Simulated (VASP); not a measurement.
Write the native input for VASP 6.6.1 that does the following.

| Property | Result |
| --- | --- |
| Task | single point |
| Functional | PBE |
| Potentials or basis | VASP PAW PBE potentials, release 64 (Ce, Mn_pv) |
| Cutoff | 400 eV |
| k mesh | 7 × 7 × 7 |
| Occupations | fermi-dirac, width 0.1 eV |
| Spin | no spin polarisation |
| Dipole correction | no |
| k mesh for the DOS | 11 × 11 × 11 |
| Occupations for the DOS | tetrahedron |
| Further INCAR settings | ALGO = Normal; EDIFF = 1e-06; NBANDS = 20 |

CeMn:

```
Ce Mn
1.0
     0.00000    2.73783    2.73783
     2.73783    0.00000    2.73783
     2.73783    2.73783    0.00000
Ce Mn
1 1
Direct
  0.00000 0.00000 0.00000
  0.50000 0.50000 0.50000
```

The input as run:

POSCAR

```
CeMn
1.0
    0.0000000000      2.7378290000      2.7378290000
    2.7378290000      0.0000000000      2.7378290000
    2.7378290000      2.7378290000      0.0000000000
Ce Mn
1 1
Direct
    0.0000000000      0.0000000000      0.0000000000
    0.5000000000      0.5000000000      0.5000000000
```

INCAR.step1

```
SYSTEM = CeMn
PREC = Accurate ; ENCUT = 400
EDIFF = 1E-6 ; ISMEAR = -1
SIGMA = 0.1 ; LREAL = .False.
LASPH = .True. ; NELM = 200
ALGO = Normal ; ISIF = 2
LWAVE = .False. ; LCHARG = .True.
LMAXMIX = 6 ; GGA = PE
NBANDS = 20 ; GGA_COMPAT = .False.
NEDOS = 2001 ; LORBIT = 11
```

KPOINTS.step1

```
Automatic mesh
0
Gamma
  7 7 7
  0 0 0
```

INCAR.step2

```
SYSTEM = CeMn
PREC = Accurate ; ENCUT = 400
EDIFF = 1E-6 ; ISMEAR = -5
SIGMA = 0.1 ; LREAL = .False.
LASPH = .True. ; NELM = 200
ALGO = Normal ; ISIF = 2
LWAVE = .False. ; LCHARG = .False.
LMAXMIX = 6 ; GGA = PE
LORBIT = 11 ; NBANDS = 20
NEDOS = 1001 ; ICHARG = 11
GGA_COMPAT = .False.
```

KPOINTS.step2

```
Automatic mesh
0
Gamma
  11 11 11
  0 0 0
```

Potentials or basis: VASP PAW PBE potentials, release 64 (Ce, Mn_pv).

Run with:

```console
$ cat potpaw_PBE.64/Ce/POTCAR potpaw_PBE.64/Mn_pv/POTCAR > POTCAR
$ cp INCAR.step1 INCAR
$ cp KPOINTS.step1 KPOINTS
$ mpirun -np 1 vasp_std > vasp.out
$ cp INCAR.step2 INCAR
$ cp KPOINTS.step2 KPOINTS
$ mpirun -np 1 vasp_std > vasp.out
```

Results of the run:

The valence electrons inside the program's atomic spheres are Ce 9.92; Mn 11.89.

Caveat: the run has no spin polarisation.

Run time: 67 s on 1 thread of Intel Xeon 8259CL, with other jobs on the host, peak memory 0.18 GiB.
